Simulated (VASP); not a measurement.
Here is a VASP 6.6.1 calculation.

INCAR

```
PREC     = Accurate       # precision mode
ENCUT    = 520            # plane-wave cutoff, eV
EDIFF    = 1E-7           # SCF threshold, eV
ISMEAR   = -1             # smearing method
SIGMA    = 0.05           # smearing width, eV
LREAL    = F              # projectors in reciprocal space
LASPH    = T              # aspherical terms in the spheres
NELM     = 80             # most SCF steps
ALGO     = Normal         # electronic algorithm
ISIF     = 2              # what is computed and relaxed
LWAVE    = F              # write WAVECAR
LCHARG   = T              # write CHGCAR
GGA      = RP             # functional
LELF     = T              # ELF
LVHAR    = T            
NBANDS   = 27             # bands
```

KPOINTS

```
Automatic mesh
0
Gamma
  6 6 6
```

POSCAR

```
S
1.0
    6.3134323000      3.6450618379      2.0356019577
   -6.3134323000      3.6450618379      2.0356019577
    0.0000000000     -7.2901236759      2.0356019577
S
6
Direct
    0.5914202681      0.3909341454      0.2987869586
    0.2987869586      0.5914202681      0.3909341454
    0.3909341454      0.2987869586      0.5914202681
    0.4085797319      0.6090658546      0.7012130414
    0.7012130414      0.4085797319      0.6090658546
    0.6090658546      0.7012130414      0.4085797319
```

Potentials or basis: VASP PAW PBE potentials, release 64 (S).

The run is started by

```console
$ cat potpaw_PBE.64/S/POTCAR > POTCAR
$ mpirun -np 1 vasp_std > vasp.out
```

(1) Predict the largest force.

(2) Predict the band gap on the k mesh.

Results:

(1) 0.158 eV/Å.

(2) 2.64 eV (least direct gap 2.71 eV).

Caveat: the PAW data sets were made with another functional, which shifts forces and pressure a little.

Time and hardware: the RPBE single point behind this (6 atoms in its input) took 3.5 min on one MPI rank of Intel Xeon 6975P-C (Granite Rapids). The host was shared, so the time is rough.
